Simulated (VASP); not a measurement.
# Ir (Fm-3m) in VASP: further runs

Ir is run at these levels: PBEsol; tasks: single point, relaxation of cell and atoms.

All numbers are computed with VASP 6.6.1; they aren't measurements. Logs are shortened: lines on timing, memory, paths and dates and some standing lists are left out, and cuts for length are marked.

## 1. The cell of the first run

Symmetry: Fm-3m, No. 225, cubic system. The conventional cell has a = 3.719 Å, b = 3.719 Å, c = 3.719 Å, α = 90.00°, β = 90.00°, γ = 90.00°. Within 3.5 Å of Ir (site symmetry m-3m) lie 12 Ir at 2.63 Å.

## 2. Single point, PBEsol

INCAR

```
SYSTEM = Ir
PREC = Accurate ; ENCUT = 500
EDIFF = 1E-6 ; ISMEAR = 0
SIGMA = 0.1 ; LREAL = .FALSE.
LASPH = .TRUE. ; NELM = 120
ALGO = Normal ; ISIF = 2
LWAVE = .FALSE. ; LCHARG = .TRUE.
GGA = PS ; LELF = .TRUE.
LVHAR = .TRUE. ; NBANDS = 10
GGA_COMPAT = .FALSE.
```

KPOINTS

```
regular mesh
0
G
  8 8 8
  0 0 0
```

POSCAR

```
Ir
1.0
    0.0000000000      1.8595169983      1.8595169983
    1.8595169983      0.0000000000      1.8595169983
    1.8595169983      1.8595169983      0.0000000000
Ir
1
Direct
    0.0000000000      0.0000000000      0.0000000000
```

Potentials or basis: VASP PAW PBE potentials, release 64 (Ir).

Started as:

```console
$ cat potpaw_PBE.64/Ir/POTCAR > POTCAR
$ mpirun -np 1 vasp_std > vasp.out
```

OUTCAR:

```text
SYSTEM = Ir
   PREC = Accurate
   ENCUT = 500
   EDIFF = 1E-6
   ISMEAR = 0
   LREAL = .FALSE.
   LASPH = .TRUE.
   NELM = 120
   ISIF = 2
   GGA = PS

 ion  position               nearest neighbor table
   1  0.000  0.000  0.000-

  LATTYP: Found a face centered cubic cell.
 ALAT       =     3.7190339966

  Lattice vectors:

 A1 = (   0.0000000000,   1.8595169983,   1.8595169983)
 A2 = (   1.8595169983,   0.0000000000,   1.8595169983)
 A3 = (   1.8595169983,   1.8595169983,   0.0000000000)

Analysis of symmetry for initial positions (statically):
=====================================================================
 Subroutine PRICEL returns:
 Original cell was already a primitive cell.

 Routine SETGRP: Setting up the symmetry group for a
 face centered cubic supercell.

 Subroutine GETGRP returns: Found 48 space group operations
 (whereof 48 operations were pure point group operations)
 out of a pool of 48 trial point group operations.

The static configuration has the point symmetry O_h .

Analysis of symmetry for dynamics (positions and initial velocities):
=====================================================================
 Subroutine PRICEL returns:
 Original cell was already a primitive cell.

 Routine SETGRP: Setting up the symmetry group for a
 face centered cubic supercell.

 Subroutine GETGRP returns: Found 48 space group operations
 (whereof 48 operations were pure point group operations)
 out of a pool of 48 trial point group operations.

The dynamic configuration has the point symmetry O_h .

 Subroutine INISYM returns: Found 48 space group operations
 (whereof 48 operations are pure point group operations),
 and found     1 'primitive' translations

----------------------------------------------------------------------------------------

                                     Primitive cell

  volume of cell :      12.8597

  direct lattice vectors                    reciprocal lattice vectors
     0.000000000  1.859516998  1.859516998    -0.268887028  0.268887028  0.268887028
     1.859516998  0.000000000  1.859516998     0.268887028 -0.268887028  0.268887028
     1.859516998  1.859516998  0.000000000     0.268887028  0.268887028 -0.268887028

  length of vectors
     2.629754158  2.629754158  2.629754158     0.465725995  0.465725995  0.465725995

  position of ions in fractional coordinates (direct lattice)
     0.000000000  0.000000000  0.000000000

  ion indices of the primitive-cell ions
   primitive index   ion index
[... 72 lines left out ...]
   NELM   =    120;   NELMIN=  2; NELMDL= -5     # of ELM steps
   EDIFF  = 0.1E-05   stopping-criterion for ELM
   LREAL  =      F    real-space projection
   EDIFFG = 0.1E-04   stopping-criterion for IOM
   NSW    =      0    number of steps for IOM
   IBRION =     -1    ionic relax: 0-MD 1-quasi-New 2-CG
   NFREE  =      0    steps in history (QN), initial steepest desc. (CG)
   ISIF   =      2    stress and relaxation
   ISYM   =      2    0-nonsym 1-usesym 2-fastsym
   POTIM  = 0.5000    time-step for ionic-motion
   TEBEG  =    0.0;   TEEND  =   0.0 temperature during run
   PSTRESS=    0.0 pullay stress
   NELECT =       9.0000    total number of electrons
   NUPDOWN=      -1.0000    fix difference up-down
   EMIN   =  10.00;   EMAX   =-10.00  energy-range for DOS
   EFERMI =   0.00;   METHOD = LEGACY
   ISMEAR =     0;   SIGMA  =   0.10  broadening in eV -4-tet -1-fermi 0-gaus
   EFERMI_NEDOS =   21; number of points for ismear=-14 and -15
   IALGO  =     38    algorithm
   IMIX   =      4    mixing-type and parameters
     AMIX     =   0.40;   BMIX     =  1.00
     AMIX_MAG =   1.60;   BMIX_MAG =  1.00
  volume/ion in A,a.u.               =      12.86        86.78
  Fermi-wavevector in a.u.,A,eV,Ry     =   1.453490  2.746699 28.744137  2.112634
  Thomas-Fermi vector in A             =   2.570751
   LORBIT       =      0    0 simple, 1 ext, 2 COOP (PROOUT), +10 PAW based schemes
   GGA     = PS    functional components
   LHFCALC =     F    Hartree Fock is set to
   AEXX    =    0.0000 exact exchange contribution
   IVDW    =     0    specifies the selected vdW correction
   LEPSILON=     F    determine dielectric tensor
   LRPA    =     F    only Hartree local field effects (RPA)
 non-spin polarized calculation
 Gauss-broadening in eV      SIGMA  =   0.10
  energy-cutoff  :      500.00
  volume of cell :       12.86
 maximum number of plane-waves:       334
   NGX =  9   NGY =  9   NGZ =  9

 number of electron       8.9999999 magnetization

 Free energy of the ion-electron system (eV)
  ---------------------------------------------------
  ext. energy  EPLUGINS =         0.00000000
  ---------------------------------------------------
  free energy    TOTEN  =        -9.57740061 eV

  energy without entropy =       -9.56928187  energy(sigma->0) =       -9.57334124

 E-fermi :  12.0560     XC(G=0): -14.6660

 val. band max:       12.0096313990   @ k =  -0.3750   0.1250   0.0000
 cond. band min:      12.0845999833   @ k =  -0.3750   0.2500   0.0000
 fundamental gap:      0.0749685844
 Fermi energy:        12.0559527478

 k-point     1 :       0.0000    0.0000    0.0000
  band No.  band energies     occupation
      1      -0.2676      2.00000
      2       7.4732      2.00000
      3       7.4732      2.00000
      4       7.4732      2.00000
      5      10.6466      2.00000
      6      10.6466      2.00000
      7      26.0535      0.00000
      8      32.2409      0.00000
      9      32.2409      0.00000
     10      32.2409      0.00000
[... 287 lines left out ...]
 k-point    24 :      -0.3750    0.2500    0.1250
  band No.  band energies     occupation
      1       4.4231      2.00000
      2       5.8966      2.00000
      3       7.8354      2.00000
      4       8.9797      2.00000
      5      12.6854      0.00000
      6      17.6464      0.00000
      7      19.4574      0.00000
      8      28.3145      0.00000
      9      29.0650      0.00000
     10      32.6162      0.00000

 [... further k-points ...]
[... 5 lines left out ...]
  --------------------------------------------------------------------------------------
  -------------------------------------------------------------------------------------
  Total        3.7263924      3.7263924      3.7263924     -0.0000000      0.0000000      0.0000000
  in kB      464.2679644    464.2679644    464.2679644     -0.0000000      0.0000000      0.0000000
  external PRESSURE =     464.2679644 kB  Pullay stress =       0.0000000 kB

 VOLUME and BASIS-vectors are now :
 -----------------------------------------------------------------------------
  energy-cutoff  :      500.00
  volume of cell :       12.86
      direct lattice vectors                 reciprocal lattice vectors
     0.000000000  1.859516998  1.859516998    -0.268887028  0.268887028  0.268887028
     1.859516998  0.000000000  1.859516998     0.268887028 -0.268887028  0.268887028
     1.859516998  1.859516998  0.000000000     0.268887028  0.268887028 -0.268887028

 POSITION                                       TOTAL-FORCE (eV/Angst)
 -----------------------------------------------------------------------------------
      0.00000      0.00000      0.00000         0.000000      0.000000      0.000000
 -----------------------------------------------------------------------------------
    total drift:                                0.000000     -0.000000     -0.000000

  FREE ENERGIE OF THE ION-ELECTRON SYSTEM (eV)
  ---------------------------------------------------
  free  energy   TOTEN  =        -9.5774006064 eV

  energy  without entropy=       -9.5692818687  energy(sigma->0) =       -9.57334124
```

Wall time 2.5 s (1 thread of Intel Xeon 6975P-C (Granite Rapids), shared host); peak memory 0.13 GiB.

What came out:

```
Free energy : -9.5774 eV
Pressure    : 46.4 GPa
```

Caveat: the k points lie up to 0.37 Å⁻¹ apart; the PAW data sets were made with another functional, which shifts forces and pressure a little; spin-orbit coupling is left out, which moves the levels of the heavy elements.

## 3. Single point, PBEsol

This run uses another cell than the first one, of 14.06 Å³/atom, 1.093 times its volume.

INCAR is that of step 2.

KPOINTS

```
regular mesh
0
G
  10 10 10
  0 0 0
```

POSCAR

```
Ir
1.0
    0.0000000000      1.9154685285      1.9154685285
    1.9154685285      0.0000000000      1.9154685285
    1.9154685285      1.9154685285      0.0000000000
Ir
1
Direct
    0.0000000000      0.0000000000      0.0000000000
```

Potentials or basis: VASP PAW PBE potentials, release 64 (Ir).

Started as:

```console
$ cat potpaw_PBE.64/Ir/POTCAR > POTCAR
$ mpirun -np 1 vasp_std > vasp.out
```

Run time: 3.3 s. Hardware: 1 thread of Intel Xeon 6975P-C (Granite Rapids), shared host; peak memory 0.13 GiB.

It converged, with:

```yaml
Free_energy: -9.8260 eV
Pressure: 0.8 GPa
```

Levels at points of the mesh, in eV from the Fermi level:
| k point | band 2 | band 3 | band 4 | band 5 | band 6 | band 7 |
| --- | --- | --- | --- | --- | --- | --- |
| (0.00, 0.00, 0.00) | -4.02 | -4.02 | -4.02 | -1.27 | -1.27 | 14.22 |
| (0.50, 0.00, 0.00) | -4.12 | -4.12 | -0.91 | 0.84 | 0.84 | 7.21 |
| (0.50, 0.50, 0.00) | -7.52 | 0.82 | 1.42 | 1.42 | 1.57 | 10.48 |

Caveat: the PAW data sets were made with another functional, which shifts forces and pressure a little; spin-orbit coupling is left out, which moves the levels of the heavy elements.

## 4. Relaxation of cell and atoms, PBEsol

INCAR

```
SYSTEM = Ir
PREC     = Accurate       ! precision mode
ENCUT    = 500            ! plane-wave cutoff, eV
EDIFF    = 1E-7           ! SCF threshold, eV
ISMEAR   = 0              ! smearing method
SIGMA    = 0.1            ! smearing width, eV
LREAL    = .FALSE.        ! projectors in reciprocal space
LASPH    = .TRUE.         ! aspherical terms in the spheres
NELM     = 120            ! most SCF steps
ALGO     = Normal         ! electronic algorithm
ISIF     = 3              ! what is computed and relaxed
LWAVE    = .FALSE.        ! write WAVECAR
LCHARG   = .FALSE.        ! write CHGCAR
GGA      = PS             ! functional
IBRION   = 2              ! ionic algorithm
NSW      = 80             ! ionic steps
EDIFFG   = -0.05          ! ionic threshold
GGA_COMPAT= .FALSE.      
NELMIN   = 4
```

KPOINTS is that of step 3.

POSCAR

```
Ir
1.0
    0.0000000000      1.8595169983      1.8595169983
    1.8595169983      0.0000000000      1.8595169983
    1.8595169983      1.8595169983      0.0000000000
Ir
1
Direct
    0.0000000000      0.0000000000      0.0000000000
```

Started as:

```console
$ cat potpaw_PBE.64/Ir/POTCAR > POTCAR
$ mpirun -np 1 vasp_std > vasp.out
```

Run time: 9.2 s. Hardware: 1 thread of Intel Xeon 6975P-C (Granite Rapids), shared host; peak memory 0.14 GiB.

It converged, with:

```
Free energy                            : -9.8252 eV
Relaxed volume                         : 14.08 Å³/atom
Relaxed cell                           : a = 2.711 Å, b = 2.711 Å, c = 2.711 Å, α = 60.00°, β = 60.00°, γ = 60.00°
Space group after relaxing (to 0.05 Å) : Fm-3m (No. 225)
Energy gained by relaxing              : 156.0 meV/atom
Ionic steps                            : 5
Pressure after relaxing                : 0.0 GPa
```

Step by step:
```csv
step,energy change (eV),largest force (eV/Å),pressure (GPa),volume (Å³)
1,0.0000,0.0000,44.73,12.86
2,1.5593,0.0000,-54.05,20.77
3,-0.1500,0.0000,-6.98,14.35
4,-0.1558,0.0000,-1.06,14.12
5,-0.1560,0.0000,0.00,14.08
```

Final structure:
```
CELL_PARAMETERS angstrom
0.00000 1.91677 1.91677
1.91677 0.00000 1.91677
1.91677 1.91677 0.00000
ATOMIC_POSITIONS crystal
Ir 0.00000 0.00000 0.00000
```

Levels at points of the mesh, in eV from the Fermi level:
```tsv
k point	band 1	band 2	band 3	band 4	band 5	band 6	band 7	band 8
(0.00, 0.00, 0.00)	-11.32	-4.01	-4.01	-4.01	-1.27	-1.27	14.23	19.84
(0.50, 0.00, 0.00)	-8.27	-4.11	-4.11	-0.91	0.83	0.83	7.19	13.76
(0.50, 0.50, 0.00)	-8.07	-7.50	0.82	1.41	1.41	1.57	10.45	11.61
```

Caveat: the PAW data sets were made with another functional, which shifts forces and pressure a little; spin-orbit coupling is left out, which moves the levels of the heavy elements.

## 5. The runs side by side

| task | cell | k mesh | gap on the mesh (eV) | pressure (GPa) |
| --- | --- | --- | --- | --- |
| single point | a = 2.630 Å, angles 60.0°, 1 atom | 8 × 8 × 8 | none | 46.4 |
| single point | a = 2.709 Å, angles 60.0°, 1 atom | 10 × 10 × 10 | none | 0.8 |
| relaxation of cell and atoms | relaxed from a = 2.630 Å, angles 60.0°, 1 atom | 10 × 10 × 10 | none | 0.0 |

Alike in all rows: level PBEsol; potentials or basis VASP PAW PBE potentials, release 64 (Ir); no spin polarisation; cutoff (eV) 500; smearing gaussian 0.1 eV.

Caveats: some runs use coarse meshes; the PAW data sets were made with another functional, which shifts forces and pressure a little; spin-orbit coupling is left out, which moves the levels of the heavy elements.

Absolute energies hang on the potentials; compare differences alone.
